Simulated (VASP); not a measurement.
# MgO: single point with PBE+D3(BJ)

Crystal: MgO.

```xyz
2
Lattice="0.0000 2.1247 2.1247 2.1247 0.0000 2.1247 2.1247 2.1247 0.0000" Properties=species:S:1:pos:R:3 pbc="T T T"
Mg    0.0000    0.0000    0.0000
O     2.1247    2.1247    2.1247
```

- Program: VASP 6.6.1
- Task: single point
- Functional: PBE
- Dispersion: D3(BJ)
- Potentials or basis: VASP PAW PBE potentials, release 64 (Mg_sv, O)
- Cutoff: 840 eV
- k mesh: 10 × 10 × 10
- Occupations: gaussian, width 0.02 eV
- Spin: no spin polarisation

| Quantity | Value |
| --- | --- |
| Pressure | -4.4 GPa |
| Band gap on the k mesh | 4.49 eV |
| Dispersion energy per atom | -0.285 eV |

Levels at points of the mesh, in eV from the valence-band top:
```csv
k point,band 6,band 7,band 8,band 9,band 10,band 11
"(0.00, 0.00, 0.00)",0.00,0.00,0.00,4.49,15.66,15.66
"(0.50, 0.00, 0.00)",-4.49,-0.63,-0.63,7.74,12.32,16.06
"(0.50, 0.50, 0.00)",-3.95,-1.30,-1.30,9.09,9.72,12.82
```

Wall time 17 s on 1 thread of Intel(R) Xeon(R) Platinum 8259CL CPU @ 2.50GHz (Skylake/Cascade Lake), on a shared host, peak memory 0.18 GiB.

Caveat: the cell stands under tension. A hybrid or GW would open this gap; PBE tends to underestimate it.
